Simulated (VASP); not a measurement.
# AgCl (P6_3/mmc) in VASP: notebook

Aim: see how the results for AgCl move with the level of theory and the settings. Levels: r2SCAN, PBE, PBEsol. Tasks: single point.

Program: VASP 6.6.1. These are calculated values, not measurements. Logs are shortened: lines on timing, memory, paths and dates and some standing lists are left out, and cuts for length are marked.

## (1) The cell of the first run

The structure is hexagonal, space group P6_3/mmc (No. 194). Conventional cell: a = 4.005 Å, b = 4.005 Å, c = 6.201 Å, α = 90.00°, β = 90.00°, γ = 120.00°. Within 3.7 Å of Ag (site symmetry -3m) lie 6 Cl at 2.78 Å and 2 Ag at 3.10 Å. Cl (site symmetry -6m2) has 6 Ag at 2.78 Å within 3.7 Å.

## (2) Single point, r2SCAN

POSCAR

```
AgCl
1.0
    4.0048622527      0.0000000000      0.0000000000
   -2.0024311263      3.4683124495      0.0000000000
    0.0000000000      0.0000000000      6.2010356586
Ag Cl
2 2
Direct
    0.0000000000      0.0000000000      0.0000000000
    0.0000000000      0.0000000000      0.5000000000
    0.3333333333      0.6666666667      0.2500000000
    0.6666666667      0.3333333333      0.7500000000
```

INCAR.step1

```
  PREC = Accurate
  ENCUT = 550
  ISMEAR = 0
  SIGMA = 0.01
  LREAL = False
  LASPH = True
  NELM = 120
  NBANDS = 26
  GGA = PE
  ALGO = Normal
  EDIFF = 1E-5
  LWAVE = True
  LCHARG = False
  GGA_COMPAT = False
```

INCAR.step2

```
  PREC = Accurate
  ENCUT = 550
  EDIFF = 1E-6
  ISMEAR = 0
  SIGMA = 0.01
  LREAL = False
  LASPH = True
  NELM = 120
  ALGO = Normal
  ISIF = 2
  LWAVE = False
  LCHARG = False
  METAGGA = R2SCAN
  LMIXTAU = True
  NBANDS = 26
  ISTART = 1
  GGA_COMPAT = False
```

KPOINTS

```
Automatic mesh
0
Gamma
  3 3 2
```

Potentials or basis: VASP PAW PBE potentials, release 64 (Ag, Cl).

The run is started by

```console
> cat potpaw_PBE.64/Ag/POTCAR potpaw_PBE.64/Cl/POTCAR > POTCAR
> cp INCAR.step1 INCAR
> mpirun -np 1 vasp_std > vasp.out
> cp INCAR.step2 INCAR
> mpirun -np 1 vasp_std > vasp.out
```

OUTCAR:

```text
PREC = Accurate
   ENCUT = 550
   EDIFF = 1E-6
   ISMEAR = 0
   LREAL = False
   LASPH = True
   NELM = 120
   ISIF = 2
   METAGGA = R2SCAN
   ISTART = 1

 ion  position               nearest neighbor table
   1  0.000  0.000  0.000-   3 2.78   4 2.78   3 2.78   4 2.78   4 2.78   3 2.78   2 3.10   2 3.10

   2  0.000  0.000  0.500-   3 2.78   4 2.78   3 2.78   4 2.78   4 2.78   3 2.78   1 3.10   1 3.10

   3  0.333  0.667  0.250-   1 2.78   2 2.78   1 2.78   2 2.78   1 2.78   2 2.78
   4  0.667  0.333  0.750-   1 2.78   2 2.78   1 2.78   2 2.78   1 2.78   2 2.78

  LATTYP: Found a hexagonal cell.
 ALAT       =     4.0048622527
 C/A-ratio  =     1.5483767649

  Lattice vectors:

 A1 = (   4.0048622527,   0.0000000000,   0.0000000000)
 A2 = (  -2.0024311263,   3.4683124495,   0.0000000000)
 A3 = (   0.0000000000,   0.0000000000,   6.2010356586)

Analysis of symmetry for initial positions (statically):
=====================================================================
 Subroutine PRICEL returns:
 Original cell was already a primitive cell.

 Routine SETGRP: Setting up the symmetry group for a
 hexagonal supercell.

 Subroutine GETGRP returns: Found 24 space group operations
 (whereof 12 operations were pure point group operations)
 out of a pool of 24 trial point group operations.

The static configuration has the point symmetry D_3d.
 The point group associated with its full space group is D_6h.

Analysis of symmetry for dynamics (positions and initial velocities):
=====================================================================
 Subroutine PRICEL returns:
 Original cell was already a primitive cell.

 Routine SETGRP: Setting up the symmetry group for a
 hexagonal supercell.

 Subroutine GETGRP returns: Found 24 space group operations
 (whereof 12 operations were pure point group operations)
 out of a pool of 24 trial point group operations.

The dynamic configuration has the point symmetry D_3d.
 The point group associated with its full space group is D_6h.

 Subroutine INISYM returns: Found 24 space group operations
 (whereof 12 operations are pure point group operations),
 and found     1 'primitive' translations

----------------------------------------------------------------------------------------

                                     Primitive cell

  volume of cell :      86.1331

  direct lattice vectors                    reciprocal lattice vectors
     4.004862253  0.000000000  0.000000000     0.249696478  0.144162329  0.000000000
    -2.002431126  3.468312449  0.000000000     0.000000000  0.288324658  0.000000000
     0.000000000  0.000000000  6.201035659     0.000000000  0.000000000  0.161263385

  length of vectors
     4.004862253  4.004862253  6.201035659     0.288324658  0.288324658  0.161263385

  position of ions in fractional coordinates (direct lattice)
     0.000000000  0.000000000  0.000000000
     0.000000000  0.000000000  0.500000000
     0.333333333  0.666666667  0.250000000
     0.666666667  0.333333333  0.750000000

  ion indices of the primitive-cell ions
   primitive index   ion index
                 1           1
                 2           2
                 3           3
                 4           4

----------------------------------------------------------------------------------------

 KPOINTS: Automatic mesh

Automatic generation of k-mesh.
 Grid dimensions read from file:
 generate k-points for:    3    3    2

 Generating k-lattice:

  Cartesian coordinates                     Fractional coordinates (reciprocal lattice)
     0.083232159  0.048054110  0.000000000     0.333333333 -0.000000000  0.000000000
     0.000000000  0.096108219  0.000000000     0.000000000  0.333333333  0.000000000
     0.000000000  0.000000000  0.080631692     0.000000000  0.000000000  0.500000000

  Length of vectors
     0.096108219  0.096108219  0.080631692

  Shift w.r.t. Gamma in fractional coordinates (k-lattice)
     0.000000000  0.000000000  0.000000000

 Subroutine IBZKPT returns following result:
 ===========================================

 Found      6 irreducible k-points:

 Following reciprocal coordinates:
            Coordinates               Weight
  0.000000  0.000000  0.000000      1.000000
  0.333333 -0.000000  0.000000      6.000000
  0.333333  0.333333  0.000000      2.000000
  0.000000  0.000000  0.500000      1.000000
  0.333333 -0.000000  0.500000      6.000000
  0.333333  0.333333  0.500000      2.000000
   k-points           NKPTS =      6   k-points in BZ     NKDIM =      6   number of bands    NBANDS=     26
   number of dos      NEDOS =    301   number of ions     NIONS =      4
   total plane-waves  NPLWV =  49152
   dimension x,y,z NGX =    32 NGY =   32 NGZ =   48
   dimension x,y,z NGXF=    64 NGYF=   64 NGZF=   96
   ions per type =               2   2
   NGX,Y,Z   is equivalent  to a cutoff of  13.28, 13.28, 12.87 a.u.
   NGXF,Y,Z  is equivalent  to a cutoff of  26.57, 26.57, 25.74 a.u.
 SYSTEM =  unknown system
   PREC   = accura    normal or accurate (medium, high low for compatibility)
   ISTART =      1    job   : 0-new  1-cont  2-samecut
   ICHARG =      0    charge: 1-file 2-atom 10-const
   ISPIN  =      1    spin polarized calculation?
   LNONCOLLINEAR =      F non collinear calculations
   LSORBIT =      F    spin-orbit coupling
   LASPH  =      T    aspherical Exc in radial PAW
   ENCUT  =  550.0 eV  40.42 Ry    6.36 a.u.   7.66  7.66 11.86*2*pi/ulx,y,z
   NELM   =    120;   NELMIN=  2; NELMDL=  0     # of ELM steps
   EDIFF  = 0.1E-05   stopping-criterion for ELM
   LREAL  =      F    real-space projection
   EDIFFG = 0.1E-04   stopping-criterion for IOM
   NSW    =      0    number of steps for IOM
   IBRION =     -1    ionic relax: 0-MD 1-quasi-New 2-CG
   NFREE  =      0    steps in history (QN), initial steepest desc. (CG)
   ISIF   =      2    stress and relaxation
   ISYM   =      2    0-nonsym 1-usesym 2-fastsym
   POTIM  = 0.5000    time-step for ionic-motion
   TEBEG  =    0.0;   TEEND  =   0.0 temperature during run
   PSTRESS=    0.0 pullay stress
   NELECT =      36.0000    total number of electrons
   NUPDOWN=      -1.0000    fix difference up-down
   EMIN   =  10.00;   EMAX   =-10.00  energy-range for DOS
   EFERMI =   0.00;   METHOD = LEGACY
   ISMEAR =     0;   SIGMA  =   0.01  broadening in eV -4-tet -1-fermi 0-gaus
   EFERMI_NEDOS =   21; number of points for ismear=-14 and -15
   IALGO  =     38    algorithm
   IMIX   =      4    mixing-type and parameters
     AMIX     =   0.40;   BMIX     =  1.00
     AMIX_MAG =   1.60;   BMIX_MAG =  1.00
  volume/ion in A,a.u.               =      21.53       145.31
  Fermi-wavevector in a.u.,A,eV,Ry     =   1.224012  2.313047 20.384320  1.498205
  Thomas-Fermi vector in A             =   2.359102
   LORBIT       =      0    0 simple, 1 ext, 2 COOP (PROOUT), +10 PAW based schemes
   METAGGA = R2SCAN    functional components
   LHFCALC =     F    Hartree Fock is set to
   AEXX    =    0.0000 exact exchange contribution
   IVDW    =     0    specifies the selected vdW correction
   LEPSILON=     F    determine dielectric tensor
   LRPA    =     F    only Hartree local field effects (RPA)
 non-spin polarized calculation
 Gauss-broadening in eV      SIGMA  =   0.01
  energy-cutoff  :      550.00
  volume of cell :       86.13
 maximum number of plane-waves:      2544
 NGX is ok and might be reduce to    30
   NGX = 15   NGY = 15   NGZ = 23

 number of electron      35.9999999 magnetization

 Free energy of the ion-electron system (eV)
  ---------------------------------------------------
  ext. energy  EPLUGINS =         0.00000000
  ---------------------------------------------------
  free energy    TOTEN  =       -57.21796107 eV

  energy without entropy =      -57.21796107  energy(sigma->0) =      -57.21796107

 E-fermi :   3.4320     XC(G=0): -10.4208

 val. band max:        3.3128623792   @ k =   0.0000   0.0000   0.0000
 cond. band min:       4.7390426547   @ k =   0.0000   0.0000   0.0000
 fundamental gap:      1.4261802756
 Fermi energy:         3.4319552830

 k-point     1 :       0.0000    0.0000    0.0000
  band No.  band energies     occupation
      1     -12.3086      2.00000
      2     -11.8320      2.00000
      3      -1.7513      2.00000
      4      -0.9991      2.00000
      5      -0.9991      2.00000
      6       0.1623      2.00000
[... 18 lines left out ...]
     25      15.0028      0.00000
     26      15.0736      0.00000

 k-point     2 :       0.3333   -0.0000    0.0000
  band No.  band energies     occupation
      1     -12.0343      2.00000
      2     -11.8279      2.00000
      3      -1.3870      2.00000
      4      -0.9607      2.00000
      5      -0.9497      2.00000
      6      -0.6928      2.00000
[... 18 lines left out ...]
     25      12.5086      0.00000
     26      14.1349      0.00000

 k-point     3 :       0.3333    0.3333    0.0000
  band No.  band energies     occupation
      1     -11.8563      2.00000
      2     -11.8563      2.00000
      3      -1.5224      2.00000
      4      -1.1318      2.00000
      5      -1.1318      2.00000
      6      -0.5433      2.00000
[... 18 lines left out ...]
     25      11.9627      0.00000
     26      15.2782      0.00000

 k-point     4 :       0.0000    0.0000    0.5000
  band No.  band energies     occupation
      1     -12.0805      2.00000
      2     -12.0805      2.00000
      3      -0.7062      2.00000
      4      -0.7062      2.00000
      5      -0.4418      2.00000
      6      -0.4418      2.00000
[... 18 lines left out ...]
     25      12.5996      0.00000
     26      12.5996      0.00000

 k-point     5 :       0.3333   -0.0000    0.5000
  band No.  band energies     occupation
      1     -11.9317      2.00000
      2     -11.9317      2.00000
      3      -1.3787      2.00000
      4      -1.3787      2.00000
      5      -0.5196      2.00000
      6      -0.5196      2.00000
[... 18 lines left out ...]
     25      13.2337      0.00000
     26      13.2337      0.00000

 k-point     6 :       0.3333    0.3333    0.5000
  band No.  band energies     occupation
      1     -11.8555      2.00000
      2     -11.8555      2.00000
      3      -1.1100      2.00000
      4      -1.1100      2.00000
      5      -0.8122      2.00000
      6      -0.8122      2.00000
[... 18 lines left out ...]
     25      13.3325      0.00000
     26      13.3325      0.00000

------------------------ aborting loop because EDIFF is reached ----------------------------------------

  FORCE on cell =-STRESS in cart. coord.  units (eV):
  Direction    XX          YY          ZZ          XY          YZ          ZX
  --------------------------------------------------------------------------------------
  -------------------------------------------------------------------------------------
  Total        0.1143654      0.1143654     -0.0311716      0.0000000      0.0000000      0.0000000
  in kB        2.1273319      2.1273319     -0.5798295      0.0000000      0.0000000      0.0000000
  external PRESSURE =       1.2249447 kB  Pullay stress =       0.0000000 kB

 VOLUME and BASIS-vectors are now :
 -----------------------------------------------------------------------------
  energy-cutoff  :      550.00
  volume of cell :       86.13
      direct lattice vectors                 reciprocal lattice vectors
     4.004862253  0.000000000  0.000000000     0.249696478  0.144162329  0.000000000
    -2.002431126  3.468312449  0.000000000     0.000000000  0.288324658  0.000000000
     0.000000000  0.000000000  6.201035659     0.000000000  0.000000000  0.161263385

 POSITION                                       TOTAL-FORCE (eV/Angst)
 -----------------------------------------------------------------------------------
      0.00000      0.00000      0.00000        -0.000000      0.000000     -0.000000
      0.00000      0.00000      3.10052        -0.000000      0.000000     -0.000000
     -0.00000      2.31221      1.55026         0.000000      0.000000      0.000000
      2.00243      1.15610      4.65078        -0.000000      0.000000      0.000000
 -----------------------------------------------------------------------------------
    total drift:                                0.000000     -0.000000      0.000000

  FREE ENERGIE OF THE ION-ELECTRON SYSTEM (eV)
  ---------------------------------------------------
  free  energy   TOTEN  =       -57.2179610731 eV

  energy  without entropy=      -57.2179610731  energy(sigma->0) =      -57.21796107
```

Run time: 65 s. Hardware: 1 thread of Intel Xeon Platinum 8259CL at 2.50GHz (Skylake/Cascade Lake), shared host; peak memory 0.23 GiB.

Results:

```yaml
Free_energy: -57.2180 eV
Pressure: 0.1 GPa
Band_gap_on_the_k_mesh: 1.43 eV
```

Levels at points of the mesh, in eV from the valence-band top:
```
           k point  band 15  band 16  band 17  band 18  band 19  band 20  band 21  band 22
(0.00, 0.00, 0.00)    -1.89    -1.08     0.00     0.00     1.43     4.59     7.78     8.48
(0.00, 0.00, 0.50)    -0.69    -0.69    -0.69    -0.69     3.42     3.42     8.75     8.75
```

Caveat: the k points lie up to 0.60 Å⁻¹ apart; the PAW data sets were made with another functional, which shifts forces and pressure a little.

(Part 1 of 4 ends here.)
